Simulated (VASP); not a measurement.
# Li16TeS7 (a cell with a defect) in VASP: further runs, part 2 of 2

VASP 6.6.1.

## Step 3: Electric field gradients, PBE

The input, INCAR:

```
SYSTEM = Li16TeS7
PREC = Accurate ; ENCUT = 650
EDIFF = 1E-8 ; ISMEAR = 0
SIGMA = 0.01 ; LREAL = .False.
LASPH = .True. ; NELM = 120
ALGO = Normal ; ISIF = 2
LWAVE = .False. ; LCHARG = .False.
GGA = PE ; LEFG = .True.
NBANDS = 66 ; GGA_COMPAT = .False.
```

The input, KPOINTS:

```
Automatic mesh
0
Gamma
  3 3 3
  0 0 0
```

The input, POSCAR:

```
Li16TeS7
1.0
    0.0000000000      5.6703356858      5.6703356858
    5.6703356858      0.0000000000      5.6703356858
    5.6703356858      5.6703356858      0.0000000000
Li Te S
16 1 7
Direct
    0.3750000000      0.3750000000      0.3750000000
    0.3750000000      0.3750000000      0.8750000000
    0.3750000000      0.8750000000      0.3750000000
    0.3750000000      0.8750000000      0.8750000000
    0.8750000000      0.3750000000      0.3750000000
    0.8750000000      0.3750000000      0.8750000000
    0.8750000000      0.8750000000      0.3750000000
    0.8750000000      0.8750000000      0.8750000000
    0.1250000000      0.1250000000      0.1250000000
    0.1250000000      0.1250000000      0.6250000000
    0.1250000000      0.6250000000      0.1250000000
    0.1250000000      0.6250000000      0.6250000000
    0.6250000000      0.1250000000      0.1250000000
    0.6250000000      0.1250000000      0.6250000000
    0.6250000000      0.6250000000      0.1250000000
    0.6250000000      0.6250000000      0.6250000000
    0.0000000000      0.0000000000      0.0000000000
    0.0000000000      0.0000000000      0.5000000000
    0.0000000000      0.5000000000      0.0000000000
    0.0000000000      0.5000000000      0.5000000000
    0.5000000000      0.0000000000      0.0000000000
    0.5000000000      0.0000000000      0.5000000000
    0.5000000000      0.5000000000      0.0000000000
    0.5000000000      0.5000000000      0.5000000000
```

Potentials or basis: VASP PAW PBE potentials, release 64 (Li_sv, Te, S).

Started as:

```sh
cat potpaw_PBE.64/Li_sv/POTCAR potpaw_PBE.64/Te/POTCAR potpaw_PBE.64/S/POTCAR > POTCAR
mpirun -np 1 vasp_std > vasp.out
```

OUTCAR:

```text
SYSTEM = Li16TeS7
   PREC = Accurate
   ENCUT = 650
   EDIFF = 1E-8
   ISMEAR = 0
   LREAL = .False.
   LASPH = .True.
   NELM = 120
   ISIF = 2
   GGA = PE

 ion  position               nearest neighbor table
   1  0.375  0.375  0.375-  23 2.46  24 2.46  20 2.46  22 2.46
   2  0.375  0.375  0.875-  23 2.46  24 2.46  19 2.46  21 2.46
   3  0.375  0.875  0.375-  21 2.46  22 2.46  18 2.46  24 2.46
   4  0.375  0.875  0.875-  21 2.46  22 2.46  17 2.46  23 2.46
   5  0.875  0.375  0.375-  19 2.46  20 2.46  18 2.46  24 2.46
   6  0.875  0.375  0.875-  19 2.46  20 2.46  17 2.46  23 2.46
[... 8 lines left out ...]
  15  0.625  0.625  0.125-  23 2.46  24 2.46  19 2.46  21 2.46
  16  0.625  0.625  0.625-  23 2.46  24 2.46  20 2.46  22 2.46
  17  0.000  0.000  0.000-   7 2.46   8 2.46   9 2.46  10 2.46   4 2.46   6 2.46  11 2.46  13 2.46
[... 11 lines left out ...]
  23  0.500  0.500  0.000-   1 2.46   2 2.46  15 2.46  16 2.46  11 2.46  13 2.46   4 2.46   6 2.46

  24  0.500  0.500  0.500-   1 2.46   2 2.46  15 2.46  16 2.46  12 2.46  14 2.46   3 2.46   5 2.46

  LATTYP: Found a face centered cubic cell.
 ALAT       =    11.3406713716

  Lattice vectors:

 A1 = (   0.0000000000,   5.6703356858,   5.6703356858)
 A2 = (   5.6703356858,   0.0000000000,   5.6703356858)
 A3 = (   5.6703356858,   5.6703356858,   0.0000000000)

Analysis of symmetry for initial positions (statically):
=====================================================================
 Subroutine PRICEL returns:
 Original cell was already a primitive cell.

 Routine SETGRP: Setting up the symmetry group for a
 face centered cubic supercell.

 Subroutine GETGRP returns: Found 48 space group operations
[... 461 lines left out ...]
  energy-cutoff  :      650.00
  volume of cell :      364.63
      direct lattice vectors                 reciprocal lattice vectors
     0.000000000  5.670335686  5.670335686    -0.088178201  0.088178201  0.088178201
     5.670335686  0.000000000  5.670335686     0.088178201 -0.088178201  0.088178201
     5.670335686  5.670335686  0.000000000     0.088178201  0.088178201 -0.088178201

 POSITION                                       TOTAL-FORCE (eV/Angst)
 -----------------------------------------------------------------------------------
      4.25275      4.25275      4.25275        -0.002165     -0.002165     -0.002165
      7.08792      7.08792      4.25275         0.002165      0.002165     -0.002165
      7.08792      4.25275      7.08792         0.002165     -0.002165      0.002165
      9.92309      7.08792      7.08792        -0.580888      0.580888      0.580888
      4.25275      7.08792      7.08792        -0.002165      0.002165      0.002165
      7.08792      9.92309      7.08792         0.580888     -0.580888      0.580888
[... 16 lines left out ...]
      2.83517      2.83517      5.67034         0.000000      0.000000     -0.000000
      5.67034      5.67034      5.67034        -0.000000      0.000000      0.000000
 -----------------------------------------------------------------------------------
    total drift:                                0.000000      0.000000      0.000000

  FREE ENERGIE OF THE ION-ELECTRON SYSTEM (eV)
  ---------------------------------------------------
  free  energy   TOTEN  =       -92.7192285943 eV

  energy  without entropy=      -92.7192285943  energy(sigma->0) =      -92.71922859

 Electric field gradients (V/A^2)
---------------------------------------------------------------------
 ion       V_xx      V_yy      V_zz      V_xy      V_xz      V_yz
---------------------------------------------------------------------
   1       0.000    -0.000     0.000    -0.004    -0.004    -0.004
   2      -0.000    -0.000     0.000    -0.004     0.002     0.002
   3      -0.000     0.000    -0.000     0.002    -0.004     0.002
   4      -0.000     0.000     0.000    -0.306    -0.306     0.304
   5       0.000    -0.000    -0.000     0.002     0.002    -0.004
   6       0.000    -0.000     0.000    -0.306     0.304    -0.306
[... 16 lines left out ...]
  23       0.533     0.533    -1.066    -0.623    -0.000    -0.000
  24       0.000    -0.000     0.000    -0.000    -0.000    -0.000
---------------------------------------------------------------------

 Electric field gradients after diagonalization (V/A^2)
 (convention: |V_zz| > |V_xx| > |V_yy|)
----------------------------------------------------------------------
 ion       V_xx      V_yy      V_zz     asymmetry (V_yy - V_xx)/ V_zz
----------------------------------------------------------------------
   1       0.004     0.004    -0.008       0.000
   2       0.004     0.002    -0.006       0.453
   3       0.004     0.002    -0.006       0.453
   4      -0.307    -0.304     0.611       0.004
   5       0.004     0.002    -0.006       0.453
   6      -0.307    -0.304     0.611       0.004
[... 16 lines left out ...]
  23      -1.066    -0.090     1.156       0.844
  24       0.000     0.000    -0.000       0.000
----------------------------------------------------------------------

           NMR quadrupolar parameters

 Cq : quadrupolar parameter    Cq=e*Q*V_zz/h
 eta: asymmetry parameters     (V_yy - V_xx)/ V_zz
 Q  : nuclear electric quadrupole moment in mb (millibarn)
----------------------------------------------------------------------
 ion       Cq(MHz)       eta       Q (mb)
----------------------------------------------------------------------
   1      -0.000       0.000       1.000
   2      -0.000       0.453       1.000
   3      -0.000       0.453       1.000
   4       0.001       0.004       1.000
   5      -0.000       0.453       1.000
   6       0.001       0.004       1.000
[... 16 lines left out ...]
  23       0.003       0.844       1.000
  24      -0.000       0.000       1.000
----------------------------------------------------------------------
```

stdout:

```text
POSCAR found type information on POSCAR LiTeS
 POSCAR found :  3 types and      24 ions
 scaLAPACK will be used
 -----------------------------------------------------------------------------
|                                                                             |
|                                                                             |
|     You have a (more or less) 'large supercell' and for larger cells it     |
|     might be more efficient to use real-space projection operators.         |
|     Therefore, try LREAL= Auto in the INCAR file.                           |
|     Mind: For very accurate calculation, you might also keep the            |
|     reciprocal projection scheme (i.e. LREAL=.FALSE.).                      |
|                                                                             |
 -----------------------------------------------------------------------------

 LDA part: xc-table for (Slater+PW92), standard interpolation
 POSCAR, INCAR and KPOINTS ok, starting setup
 FFT: planning ... GRIDC
 FFT: planning ... GRID_SOFT
 FFT: planning ... GRID
 WAVECAR not read
 entering main loop
ion   1

ion   2

ion   3

ion   4

ion   5

ion   6

ion   7

ion   8

ion   9

ion  10

ion  11

ion  12

ion  13

ion  14

ion  15

ion  16

ion  17

ion  18

ion  19

ion  20

ion  21

ion  22

ion  23

ion  24
```

Run time: 7.2 min. Hardware: 1 thread of Intel Xeon 8481C, shared host; peak memory 0.7 GiB.

What came out:

- Free energy: -92.7192 eV
- Pressure: 3.6 GPa
- Largest force: 1.006 eV/Å
- Band gap on the k mesh: 3.00 eV
- Largest electric field gradient by atom: Li -0.0, +0.6 (each value once); Te +0.0; S +1.2, +0.0 (each value once) V/Å²

Forces in eV/Å, atoms in the order of the input:
```
Li  -0.002 -0.002 -0.002
Li   0.002  0.002 -0.002
Li   0.002 -0.002  0.002
Li  -0.581  0.581  0.581
Li  -0.002  0.002  0.002
Li   0.581 -0.581  0.581
Li   0.581  0.581 -0.581
Li  -0.581 -0.581 -0.581
Li   0.581  0.581  0.581
Li  -0.581 -0.581  0.581
Li  -0.581  0.581 -0.581
Li   0.002 -0.002 -0.002
Li   0.581 -0.581 -0.581
Li  -0.002  0.002 -0.002
Li  -0.002 -0.002  0.002
Li   0.002  0.002  0.002
Te   0.000  0.000  0.000
S    0.000  0.000  0.000
S    0.000  0.000  0.000
S    0.000  0.000  0.000
S    0.000  0.000  0.000
S    0.000  0.000  0.000
S    0.000  0.000  0.000
S    0.000  0.000  0.000
```

Electric field gradients, principal values (V/Å²):
| atom | least | middle | greatest (by size) |
| --- | --- | --- | --- |
| 1 Li | 0.004 | 0.004 | -0.008 |
| 2 Li | 0.002 | 0.004 | -0.006 |
| 3 Li | 0.002 | 0.004 | -0.006 |
| 4 Li | -0.304 | -0.307 | 0.611 |
| 5 Li | 0.002 | 0.004 | -0.006 |
| 6 Li | -0.304 | -0.307 | 0.611 |
| 7 Li | -0.304 | -0.307 | 0.611 |
| 8 Li | -0.304 | -0.304 | 0.608 |
| 9 Li | -0.304 | -0.304 | 0.608 |
| 10 Li | -0.304 | -0.307 | 0.611 |
| 11 Li | -0.304 | -0.307 | 0.611 |
| 12 Li | 0.002 | 0.004 | -0.006 |
| 13 Li | -0.304 | -0.307 | 0.611 |
| 14 Li | 0.002 | 0.004 | -0.006 |
| 15 Li | 0.002 | 0.004 | -0.006 |
| 16 Li | 0.004 | 0.004 | -0.008 |
| 17 Te | 0.000 | 0.000 | 0.000 |
| 18 S | -0.090 | -1.066 | 1.156 |
| 19 S | -0.090 | -1.066 | 1.156 |
| 20 S | -0.090 | -1.066 | 1.156 |
| 21 S | -0.090 | -1.066 | 1.156 |
| 22 S | -0.090 | -1.066 | 1.156 |
| 23 S | -0.090 | -1.066 | 1.156 |
| 24 S | 0.000 | 0.000 | 0.000 |

Caveat: without QUAD_EFG the Cq values of the log hold for a quadrupole moment of 1 mb, not for the nuclei; spin-orbit coupling is left out, which moves the levels of the heavy elements.
